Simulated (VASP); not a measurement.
# TiPt3 (Pm-3m) in VASP: notebook

TiPt3 is run at these levels: LDA, PBE; tasks: band structure.

Everything below comes from runs of VASP 6.6.1. Logs are shortened: lines on timing, memory, paths and dates and some standing lists are left out, and cuts for length are marked.

## (1) The cell of the first run

It takes space group Pm-3m (No. 221, cubic). Conventional cell: a = 3.897 Å, b = 3.897 Å, c = 3.897 Å, α = 90.00°, β = 90.00°, γ = 90.00°. Pt (site symmetry 4/mmm) has 8 Pt at 2.76 Å and 4 Ti at 2.76 Å within 3.6 Å. Ti (site symmetry m-3m) has 12 Pt at 2.76 Å within 3.6 Å.

## (2) Band structure, LDA

The input, INCAR:

```
GGA = CA ; ISMEAR = 1
SIGMA = 0.1 ; LWAVE = F
LCHARG = F ; NBANDS = 38
PREC = Accurate ; LASPH = T
LREAL = F ; ALGO = Normal
EDIFF = 1E-6 ; NELM = 120
GGA_COMPAT = F ; ENCUT = 320
LMAXMIX = 4
```

The input, KPOINTS:

```
Automatic mesh
0
Gamma
  8 8 8
  0 0 0
```

The input, KPOINTS_OPT:

```
path GXMGRX,MR
12
line-mode
reciprocal
 0.0000000000  0.0000000000  0.0000000000  G
 0.0000000000  0.5000000000  0.0000000000  X

 0.0000000000  0.5000000000  0.0000000000  X
 0.5000000000  0.5000000000  0.0000000000  M

 0.5000000000  0.5000000000  0.0000000000  M
 0.0000000000  0.0000000000  0.0000000000  G

 0.0000000000  0.0000000000  0.0000000000  G
 0.5000000000  0.5000000000  0.5000000000  R

 0.5000000000  0.5000000000  0.5000000000  R
 0.0000000000  0.5000000000  0.0000000000  X

 0.5000000000  0.5000000000  0.0000000000  M
 0.5000000000  0.5000000000  0.5000000000  R
```

The input, POSCAR:

```
TiPt3
1.0
    3.8970000000      0.0000000000      0.0000000000
    0.0000000000      3.8970000000      0.0000000000
    0.0000000000      0.0000000000      3.8970000000
Pt Ti
3 1
Direct
    0.5000000000      0.5000000000      0.0000000000
    0.5000000000      0.0000000000      0.5000000000
    0.0000000000      0.5000000000      0.5000000000
    0.0000000000      0.0000000000      0.0000000000
```

Potentials or basis: VASP PAW LDA potentials, release 64 (Pt, Ti_sv).

Run with:

```console
> cat potpaw_LDA.64/Pt/POTCAR potpaw_LDA.64/Ti_sv/POTCAR > POTCAR
> mpirun -np 1 vasp_std > vasp.out
```

OUTCAR:

```text
GGA = CA
   ISMEAR = 1
   PREC = Accurate
   LASPH = T
   LREAL = F
   EDIFF = 1E-6
   NELM = 120
   ENCUT = 320

 Found     35 irreducible k-points:

 Following reciprocal coordinates:
            Coordinates               Weight
  0.000000  0.000000  0.000000      1.000000
  0.125000  0.000000  0.000000      6.000000
  0.250000  0.000000  0.000000      6.000000
  0.375000  0.000000  0.000000      6.000000
  0.500000  0.000000  0.000000      3.000000
  0.125000  0.125000  0.000000     12.000000
   k-points           NKPTS =     35   k-points in BZ     NKDIM =     35   number of bands    NBANDS=     38
   number of dos      NEDOS =    301   number of ions     NIONS =      4
   total plane-waves  NPLWV =  13824
   dimension x,y,z NGX =    24 NGY =   24 NGZ =   24
   dimension x,y,z NGXF=    48 NGYF=   48 NGZF=   48
   ions per type =               3   1
   NGX,Y,Z   is equivalent  to a cutoff of  10.24, 10.24, 10.24 a.u.
   NGXF,Y,Z  is equivalent  to a cutoff of  20.48, 20.48, 20.48 a.u.
 SYSTEM =  unknown system
   PREC   = accura    normal or accurate (medium, high low for compatibility)
   ISTART =      0    job   : 0-new  1-cont  2-samecut
   ICHARG =      2    charge: 1-file 2-atom 10-const
   ISPIN  =      1    spin polarized calculation?
   LNONCOLLINEAR =      F non collinear calculations
   LSORBIT =      F    spin-orbit coupling
   LASPH  =      T    aspherical Exc in radial PAW
   ENCUT  =  320.0 eV  23.52 Ry    4.85 a.u.   5.68  5.68  5.68*2*pi/ulx,y,z
   NELM   =    120;   NELMIN=  2; NELMDL= -5     # of ELM steps
   EDIFF  = 0.1E-05   stopping-criterion for ELM
   LREAL  =      F    real-space projection
   EDIFFG = 0.1E-04   stopping-criterion for IOM
   NSW    =      0    number of steps for IOM
   IBRION =     -1    ionic relax: 0-MD 1-quasi-New 2-CG
   NFREE  =      0    steps in history (QN), initial steepest desc. (CG)
   ISIF   =      2    stress and relaxation
   ISYM   =      2    0-nonsym 1-usesym 2-fastsym
   POTIM  = 0.5000    time-step for ionic-motion
   TEBEG  =    0.0;   TEEND  =   0.0 temperature during run

   SCALEE = 1.0000    scale energy and forces
   PSTRESS=    0.0 pullay stress
   NELECT =      42.0000    total number of electrons
   NUPDOWN=      -1.0000    fix difference up-down
   EMIN   =  10.00;   EMAX   =-10.00  energy-range for DOS
   EFERMI =   0.00;   METHOD = LEGACY
   ISMEAR =     1;   SIGMA  =   0.10  broadening in eV -4-tet -1-fermi 0-gaus
   EFERMI_NEDOS =   21; number of points for ismear=-14 and -15
   IALGO  =     38    algorithm
   IMIX   =      4    mixing-type and parameters
     AMIX     =   0.40;   BMIX     =  1.00
     AMIX_MAG =   1.60;   BMIX_MAG =  1.00
  volume/ion in A,a.u.               =      14.80        99.85
  Fermi-wavevector in a.u.,A,eV,Ry     =   1.460251  2.759474 29.012153  2.132333
  Thomas-Fermi vector in A             =   2.576723
   LORBIT       =      0    0 simple, 1 ext, 2 COOP (PROOUT), +10 PAW based schemes
   GGA     = CA    functional components
   LHFCALC =     F    Hartree Fock is set to
   AEXX    =    0.0000 exact exchange contribution
   IVDW    =     0    specifies the selected vdW correction
   LEPSILON=     F    determine dielectric tensor
   LRPA    =     F    only Hartree local field effects (RPA)

   CSHIFT  =0.1000    complex shift for real part using Kramers Kronig

   OMEGAMAX=  -1.0    maximum frequency
 non-spin polarized calculation
 Methfessel and Paxton  Order N= 1 SIGMA  =   0.10
  energy-cutoff  :      320.00
  volume of cell :       59.18
 maximum number of plane-waves:       804
 NGX is ok and might be reduce to    24
   NGX = 11   NGY = 11   NGZ = 11

 number of electron      41.9999961 magnetization

 Free energy of the ion-electron system (eV)
  ---------------------------------------------------
  ext. energy  EPLUGINS =         0.00000000
  ---------------------------------------------------
  free energy    TOTEN  =       -34.61172063 eV

  energy without entropy =      -34.61135266  energy(sigma->0) =      -34.61159797

 E-fermi :  11.7569     XC(G=0): -13.5064

 val. band max:       11.7529282898   @ k =   0.3750   0.0000   0.0000
 cond. band min:      11.7594964845   @ k =   0.0000   0.0000   0.0000
 fundamental gap:      0.0065681947
 Fermi energy:        11.7569074060

 k-point     1 :       0.0000    0.0000    0.0000
  band No.  band energies     occupation
      1     -45.7284      2.00000
      2     -22.3637      2.00000
      3     -22.3637      2.00000
      4     -22.3637      2.00000
      5       1.5013      2.00000
      6       4.2893      2.00000
[... 25 lines left out ...]
     32      22.7388      0.00000
     33      22.7388      0.00000

 k-point     2 :       0.1250    0.0000    0.0000
  band No.  band energies     occupation
      1     -45.7282      2.00000
      2     -22.3683      2.00000
      3     -22.3645      2.00000
      4     -22.3645      2.00000
      5       1.7083      2.00000
      6       4.4205      2.00000
[... 25 lines left out ...]
     32      22.7060      0.00000
     33      22.7607      0.00000

 k-point     3 :       0.2500    0.0000    0.0000
  band No.  band energies     occupation
      1     -45.7277      2.00000
      2     -22.3789      2.00000
      3     -22.3663      2.00000
      4     -22.3663      2.00000
      5       2.2996      2.00000
      6       4.7616      2.00000
[... 25 lines left out ...]
     32      22.1834      0.00000
     33      22.7511      0.00000

 k-point     4 :       0.3750    0.0000    0.0000
  band No.  band energies     occupation
      1     -45.7272      2.00000
      2     -22.3897      2.00000
      3     -22.3682      2.00000
      4     -22.3682      2.00000
      5       3.1440      2.00000
      6       4.9651      2.00000
[... 25 lines left out ...]
     32      21.2127      0.00000
     33      22.7055      0.00000

 k-point     5 :       0.5000    0.0000    0.0000
  band No.  band energies     occupation
      1     -45.7271      2.00000
      2     -22.3944      2.00000
      3     -22.3691      2.00000
      4     -22.3691      2.00000
      5       3.7099      2.00000
      6       4.8810      2.00000
[... 25 lines left out ...]
     32      20.7688      0.00000
     33      22.6816      0.00000

 k-point     6 :       0.1250    0.1250    0.0000
  band No.  band energies     occupation
      1     -45.7281      2.00000
      2     -22.3705      2.00000
      3     -22.3671      2.00000
      4     -22.3653      2.00000
      5       1.9091      2.00000
      6       4.5495      2.00000
[... 25 lines left out ...]
     32      22.9825      0.00000
     33      23.0551      0.00000

 [... further k-points ...]

 [bands above 33 left out]

------------------------ aborting loop because EDIFF is reached ----------------------------------------

  FORCE on cell =-STRESS in cart. coord.  units (eV):
  Direction    XX          YY          ZZ          XY          YZ          ZX
  --------------------------------------------------------------------------------------
  -------------------------------------------------------------------------------------
  Total       -1.8365716     -1.8365716     -1.8365716      0.0000000     -0.0000000      0.0000000
  in kB      -49.7195553    -49.7195553    -49.7195553      0.0000000     -0.0000000      0.0000000
  external PRESSURE =     -49.7195553 kB  Pullay stress =       0.0000000 kB

 VOLUME and BASIS-vectors are now :
 -----------------------------------------------------------------------------
  energy-cutoff  :      320.00
  volume of cell :       59.18
      direct lattice vectors                 reciprocal lattice vectors
     3.897000000  0.000000000  0.000000000     0.256607647  0.000000000  0.000000000
     0.000000000  3.897000000  0.000000000     0.000000000  0.256607647  0.000000000
     0.000000000  0.000000000  3.897000000     0.000000000  0.000000000  0.256607647

 POSITION                                       TOTAL-FORCE (eV/Angst)
 -----------------------------------------------------------------------------------
      1.94850      1.94850      0.00000         0.000000      0.000000      0.000000
      1.94850      0.00000      1.94850         0.000000      0.000000      0.000000
      0.00000      1.94850      1.94850         0.000000      0.000000      0.000000
      0.00000      0.00000      0.00000         0.000000      0.000000      0.000000
 -----------------------------------------------------------------------------------
    total drift:                                0.000000     -0.000000     -0.000000

  FREE ENERGIE OF THE ION-ELECTRON SYSTEM (eV)
  ---------------------------------------------------
  free  energy   TOTEN  =       -34.6117206271 eV

  energy  without entropy=      -34.6113526634  energy(sigma->0) =      -34.61159797
```

Wall time 43 s (1 thread of Intel Xeon Platinum 8124M at 3.00GHz (Skylake/Cascade Lake), shared host); peak memory 0.16 GiB.

Results:

```yaml
Free_energy: -34.6117 eV
Pressure: -5.0 GPa
Band_gap_along_the_path: zero within the smearing
```

Levels at the corners of the path, in eV from the Fermi level:
| point | band 18 | band 19 | band 20 | band 21 | band 22 | band 23 | band 24 | band 25 |
| --- | --- | --- | --- | --- | --- | --- | --- | --- |
| Γ | 0.00 | 0.00 | 0.00 | 1.34 | 1.34 | 1.56 | 1.56 | 1.56 |
| X | -2.73 | -2.66 | -1.41 | -0.26 | -0.26 | 0.01 | 0.39 | 0.70 |
| X | -2.73 | -2.66 | -1.41 | -0.26 | -0.26 | 0.01 | 0.39 | 0.70 |
| M | -3.17 | -2.51 | -2.35 | -2.32 | 0.16 | 0.16 | 0.28 | 1.47 |
| M | -3.17 | -2.51 | -2.35 | -2.32 | 0.16 | 0.16 | 0.28 | 1.47 |
| Γ | 0.00 | 0.00 | 0.00 | 1.34 | 1.34 | 1.56 | 1.56 | 1.56 |
| Γ | 0.00 | 0.00 | 0.00 | 1.34 | 1.34 | 1.56 | 1.56 | 1.56 |
| R | -0.70 | -0.70 | -0.70 | -0.49 | -0.49 | -0.49 | 1.16 | 1.16 |
| R | -0.70 | -0.70 | -0.70 | -0.49 | -0.49 | -0.49 | 1.16 | 1.16 |
| X | -2.73 | -2.66 | -1.41 | -0.26 | -0.26 | 0.01 | 0.39 | 0.70 |
| M | -3.17 | -2.51 | -2.35 | -2.32 | 0.16 | 0.16 | 0.28 | 1.47 |
| R | -0.70 | -0.70 | -0.70 | -0.49 | -0.49 | -0.49 | 1.16 | 1.16 |

Caveat: the cutoff is under 1.25 times the usual one of these potentials, so pressure, stress and relaxed cells hold a basis-set (Pulay) error; the cell stands under tension; spin-orbit coupling is left out, which moves the levels of the heavy elements.

## (3) Band structure, LDA

The input, INCAR:

```
GGA = CA ; ISMEAR = 1
SIGMA = 0.05 ; LWAVE = F
LCHARG = F ; NBANDS = 48
PREC = Accurate ; LASPH = T
LREAL = F ; ALGO = Normal
EDIFF = 1E-7 ; NELM = 120
GGA_COMPAT = F ; ENCUT = 550
LMAXMIX = 4
```

The input, KPOINTS:

```
Automatic mesh
0
Gamma
  11 11 11
  0 0 0
```

KPOINTS_OPT is that of step 2.

POSCAR is that of step 2.

Potentials or basis: VASP PAW LDA potentials, release 64 (Pt, Ti_sv).

Run with:

```console
> cat potpaw_LDA.64/Pt/POTCAR potpaw_LDA.64/Ti_sv/POTCAR > POTCAR
> mpirun -np 1 vasp_std > vasp.out
```

Wall time 3.4 min (1 thread of Intel Xeon Platinum 8124M at 3.00GHz (Skylake/Cascade Lake), shared host); peak memory 0.32 GiB.

Results (log left out):

```
Free energy             : -34.6186 eV
Pressure                : -4.3 GPa
Band gap along the path : zero within the smearing
```

Levels at the corners of the path, in eV from the Fermi level:
```
point  band 17  band 18  band 19  band 20  band 21  band 22  band 23  band 24  band 25  band 26
    Γ    -0.53     0.04     0.04     0.04     1.37     1.37     1.60     1.60     1.60     2.03
    X    -2.69    -2.69    -2.62    -1.38    -0.22    -0.22     0.04     0.42     0.74     2.00
    X    -2.69    -2.69    -2.62    -1.38    -0.22    -0.22     0.04     0.42     0.74     2.00
    M    -3.13    -3.13    -2.47    -2.31    -2.29     0.19     0.19     0.32     1.51     1.51
    M    -3.13    -3.13    -2.47    -2.31    -2.29     0.19     0.19     0.32     1.51     1.51
    Γ    -0.53     0.04     0.04     0.04     1.37     1.37     1.60     1.60     1.60     2.03
    Γ    -0.53     0.04     0.04     0.04     1.37     1.37     1.60     1.60     1.60     2.03
    R    -0.97    -0.65    -0.65    -0.65    -0.46    -0.46    -0.46     1.20     1.20     1.20
    R    -0.97    -0.65    -0.65    -0.65    -0.46    -0.46    -0.46     1.20     1.20     1.20
    X    -2.69    -2.69    -2.62    -1.38    -0.22    -0.22     0.04     0.42     0.74     2.00
    M    -3.13    -3.13    -2.47    -2.31    -2.29     0.19     0.19     0.32     1.51     1.51
    R    -0.97    -0.65    -0.65    -0.65    -0.46    -0.46    -0.46     1.20     1.20     1.20
```

Caveat: the cell stands under tension; spin-orbit coupling is left out, which moves the levels of the heavy elements.

## (4) Band structure, PBE, non-collinear spin, zero start, spin-orbit coupling

The input, INCAR:

```
GGA = PE ; LSORBIT = T
MAGMOM = 0 0 0 0 0 0 0 0 0 0 0 0 ; LORBIT = 11
ISMEAR = 0 ; SIGMA = 0.04
LWAVE = F ; LCHARG = F
NBANDS = 70 ; PREC = Accurate
LASPH = T ; LREAL = F
ALGO = Normal ; EDIFF = 1E-7
NELM = 200 ; GGA_COMPAT = F
ENCUT = 550 ; LMAXMIX = 4
KPAR = 4
```

KPOINTS is that of step 3.

KPOINTS_OPT is that of step 3.

POSCAR is that of step 3.

Potentials or basis: VASP PAW PBE potentials, release 64 (Pt, Ti_sv).

Run with:

```console
> cat potpaw_PBE.64/Pt/POTCAR potpaw_PBE.64/Ti_sv/POTCAR > POTCAR
> mpirun -np 4 vasp_ncl > vasp.out
```

Run time: 4 min. Hardware: 4 MPI ranks of AMD EPYC 7R43 (Zen 3), shared host; peak memory 0.71 GiB.

Results (log left out):

* Free energy: -30.5630 eV
* Pressure: 9.6 GPa
* Net moment: 0.00 μB per cell
* Valence electrons inside the program's atomic spheres: Pt 9.46; Ti 10.18

Moments on the atoms (μB; x, y, z):
```
Pt  0.00 0.00 0.00
Pt  0.00 0.00 0.00
Pt  0.00 0.00 0.00
Ti  0.00 0.00 0.00
```

Caveat: the cell stands under pressure.

## (5) The runs side by side

```csv
level,potentials or basis,spin,k mesh,cutoff (eV),smearing,tolerance level,pressure (GPa)
LDA,"VASP PAW LDA potentials, release 64 (Pt, Ti_sv)",off,8 × 8 × 8,320,methfessel-paxton 0.1 eV,screening,-5.0
LDA,"VASP PAW LDA potentials, release 64 (Pt, Ti_sv)",off,11 × 11 × 11,550,methfessel-paxton 0.05 eV,screening,-4.3
PBE,"VASP PAW PBE potentials, release 64 (Pt, Ti_sv)","non-collinear, zero start, SOC",11 × 11 × 11,550,gaussian 0.04 eV,standard,9.6
```

Alike in all rows: task band structure; cell as given.

Caveats: the cell stands under tension (at least some runs); spin-orbit coupling is left out, which moves the levels of the heavy elements (at least some runs); the cutoff is under 1.25 times the usual one of these potentials, so pressure, stress and relaxed cells hold a basis-set (Pulay) error (at least some runs); the cell stands under pressure (at least some runs).

Total energies depend on the potentials used, so only differences within one code and one set of settings carry meaning.
